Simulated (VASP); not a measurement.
Wanted: the native input for a VASP 6.6.1 run.

* Task: single point
* Functional: PBE
* Potentials or basis: VASP PAW PBE potentials, release 64 (La, N)
* Cutoff: 520 eV
* k mesh: 6 × 6 × 4
* Occupations: gaussian, width 0.1 eV
* Spin: no spin polarisation
* Dipole correction: no
* Further INCAR settings: ALGO = Normal; EDIFF = 1e-06; NBANDS = 27

The structure of La3N lies in POSCAR:

```
La3N
1.0
    5.1139800503     -0.0000000029      0.0000000000
   -2.5569900226      4.4288366395      0.0000000000
    0.0000000000      0.0000000000      4.9037890284
La N
3 1
Direct
    0.3333333333      0.6666666667      0.5000000000
    0.6666666667      0.3333333333      0.5000000000
    0.0000000000      0.0000000000      0.0000000000
    0.0000000000      0.0000000000      0.5000000000
```

The cell was generated, and may not be a known phase.

These files were run (other wordings do the same):

INCAR

```
PREC = Accurate
ENCUT = 520
EDIFF = 1E-6
ISMEAR = 0
SIGMA = 0.1
LREAL = F
LASPH = T
NELM = 80
ALGO = Normal
ISIF = 2
LWAVE = F
LCHARG = F
GGA = PE
NBANDS = 27
```

KPOINTS

```
Automatic mesh
0
Gamma
  6 6 4
```

Potentials or basis: VASP PAW PBE potentials, release 64 (La, N).

Run with:

```bash
$ cat potpaw_PBE.64/La/POTCAR potpaw_PBE.64/N/POTCAR > POTCAR
$ mpirun -np 1 vasp_std > vasp.out
```

It gave:

```
Pressure               : -0.3 GPa
Band gap on the k mesh : zero (bands 19 and 20 overlap by 0.77 eV)
```

Caveat: spin-orbit coupling is left out, which moves the levels of the heavy elements.

Run time: 2.6 min on 1 thread of Intel Xeon 8259CL (shared host), peak memory 0.27 GiB.
